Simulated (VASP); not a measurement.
Runs of VASP 6.6.1 on ZnS. The structure is that of space group P3m1 (No. 156), or close to it. The cells are those of the table. 

```tsv
cell	gap on the mesh (eV)	pressure (GPa)	largest force (eV/Å)
a = 3.811, b = 3.811, c = 13.968 Å, angles 90.0, 90.0, 60.0°, 8 atoms	0.09	-0.9	0.86
a = 3.811, b = 3.811, c = 15.468 Å, angles 90.0, 90.0, 60.0°, 8 atoms	none	(c)	1.01
a = 3.811, b = 3.811, c = 13.468 Å, angles 90.0, 90.0, 60.0°, 8 atoms	0.98	-1.1	0.85
a = 3.811, b = 3.811, c = 13.218 Å, angles 90.0, 90.0, 60.0°, 8 atoms	(a)	(b)	1.02
a = 3.811, b = 3.811, c = 12.168 Å, angles 90.0, 90.0, 60.0°, 8 atoms	2.82	2.9	2.58
a = 3.811, b = 3.811, c = 14.468 Å, angles 90.0, 90.0, 60.0°, 8 atoms	none	-0.7	1.00
a = 3.811, b = 3.811, c = 12.968 Å, angles 90.0, 90.0, 60.0°, 8 atoms	2.06	-1.1	1.11
```

Alike in all rows: task single point; level r2SCAN; potentials or basis VASP PAW PBE potentials, release 64 (Zn, S); no spin polarisation; k mesh 7 × 7 × 2; cutoff (eV) 520; smearing gaussian 0.05 eV.

Problem. Estimate the missing entries.

Solution. (a) 1.51; (b) -1.2; (c) -0.3.

Caveats: the PAW data sets were made with another functional, which shifts forces and pressure a little; semilocal functionals underestimate gaps, and a narrow one can read as zero (at least some runs).

A k mesh can miss the band edges.

A gap of «none» marks levels without a gap at the run's occupations.

Run times: 7 timed runs behind this (r2SCAN single point; inputs of 8 atoms) needed 2.8 to 8.4 min of wall time each (median 5.8 min), on one MPI rank of Intel Xeon 6975P-C (Granite Rapids) or Intel Xeon Platinum 8559C (Emerald Rapids). Launch command: `mpirun -np 1 vasp_std > vasp.out`. The hosts were shared with other jobs.
